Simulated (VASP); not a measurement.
Runs of VASP 6.6.1 on BaTe. The structure is that of space group Pm-3m (No. 221), or close to it. The cells are those of the table. 

```csv
cell,gap on the mesh (eV),pressure (GPa)
"a = 3.921 Å, 2 atoms",none,10.7
"a = 4.262, b = 4.262, c = 4.092 Å, 2 atoms",0.35,-0.5
"a = 4.092 Å, 2 atoms",0.37,(a)
"a = 4.603 Å, 2 atoms",(d),(c)
"a = 4.092, b = 4.092, c = 4.262 Å, 2 atoms",0.32,1.0
"a = 3.921, b = 3.921, c = 4.092 Å, 2 atoms",none,7.6
"a = 4.092, b = 4.092, c = 3.921 Å, 2 atoms",none,5.0
"a = 4.433 Å, 2 atoms",0.95,(b)
```

Alike in all rows: task single point; level PBEsol; potentials or basis VASP PAW PBE potentials, release 64 (Ba_sv, Te); no spin polarisation; k mesh 6 × 6 × 6; cutoff (eV) 520; smearing gaussian 0.05 eV.

Question: Fill in the values left out.

Answer: (a) 2.8; (b) -4.2; (c) -5.5; (d) 1.03.

Caveats: the PAW data sets were made with another functional, which shifts forces and pressure a little; spin-orbit coupling is left out, which moves the levels of the heavy elements; semilocal functionals underestimate gaps, and a narrow one can read as zero (at least some runs); the cell stands under pressure (at least some runs); the cell stands under tension (at least some runs).

A k mesh can miss the band edges, and the runs leave out spin-orbit coupling on Ba, Te.

A gap of «none» marks levels without a gap at the run's occupations.

Time and hardware: 8 timed runs behind this (PBEsol single point; inputs of 2 atoms) took 13 to 26 s of wall time each (median 20 s), on one MPI rank of Intel Xeon Platinum 8488C (Sapphire Rapids). Launch command: `mpirun -np 1 vasp_std > vasp.out`. The hosts were shared with other jobs, which can slow a run.
